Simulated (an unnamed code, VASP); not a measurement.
One calculation of Ti, two programs

File INCAR:

```
PREC = Accurate
ENCUT = 520
EDIFF = 1E-7
ISMEAR = 0
SIGMA = 0.15
LREAL = False
LASPH = True
NELM = 60
ALGO = Fast
ISIF = 2
LWAVE = False
LCHARG = False
GGA = CA
NBANDS = 12
```

File KPOINTS:

```
Automatic mesh
0
Gamma
  20 20 20
```

File POSCAR:

```
Ti
1.0
    0.0000000000      2.1405714119      2.0005340298
    2.1405714119      0.0000000000      2.0005340298
    2.1405714119      2.1405714119      0.0000000000
Ti
1
Direct
    0.0000000000      0.0000000000      0.0000000000
```

Input for the unnamed code:

```yaml
crystal:
  lattice:
    - [0.0, 2.1405714119, 2.0005340298]
    - [2.1405714119, 0.0, 2.0005340298]
    - [2.1405714119, 2.1405714119, 0.0]
  atoms:
    - { symbol: Ti, position: [0.0, 0.0, 0.0] }
basis:
  ecutwfc: 520.0
kpoints:
  mp_grid: { grid: [20, 20, 20] }
hamiltonian:
  xc: lda
  pseudopotentials: { kind: paw, paw: { folder: soft_1 } }
scf:
  occupations: { method: gaussian, width: 0.15 }
output:
  forces: true
  stress: true
  eigenvalues: true
```

Change from the starting cell: normal strain along x +0.0700, normal strain along y +0.0700.

Alike in both runs: task single point; functional LDA; k mesh 20 × 20 × 20; occupations gaussian, width 0.15 eV; no spin polarisation.

```csv
,VASP,unnamed code
version,VASP 6.6.1,unnamed code
potentials or method,"VASP PAW LDA potentials, release 64 (Ti_sv), cutoff 520 eV","scalar-relativistic, plane waves, PAW"
valence electrons in the cell,12,12
```

|  | VASP | unnamed code | unnamed code less VASP |
| --- | --- | --- | --- |
| gap on the k mesh at the Fermi level (eV) | none | none | - |
| pressure (GPa) | -13.2 | -13.0 | +0.15 |
| traceless stress, the component that is largest in VASP (GPa) | 1.31 | 1.32 | +0.009 |

LDA's correlation is that of Perdew and Zunger in VASP and of Perdew and Wang (1992) in the unnamed code. A gap of «none» marks a metal or a gap that the smearing closes.

Cost of the runs:

- unnamed code: 2.8 s of wall time on 1 thread of an AMD EPYC 9R45 (Zen 5), started by `dft run input.yaml --threads 1 --pin off --max-ram 2048MiB --backend cpu --events-out ev --progress --plain --runs-dir out`.

Each run was timed once on a shared host, so it is rough. A time includes anything else that the run computed. The unnamed code was a development build.
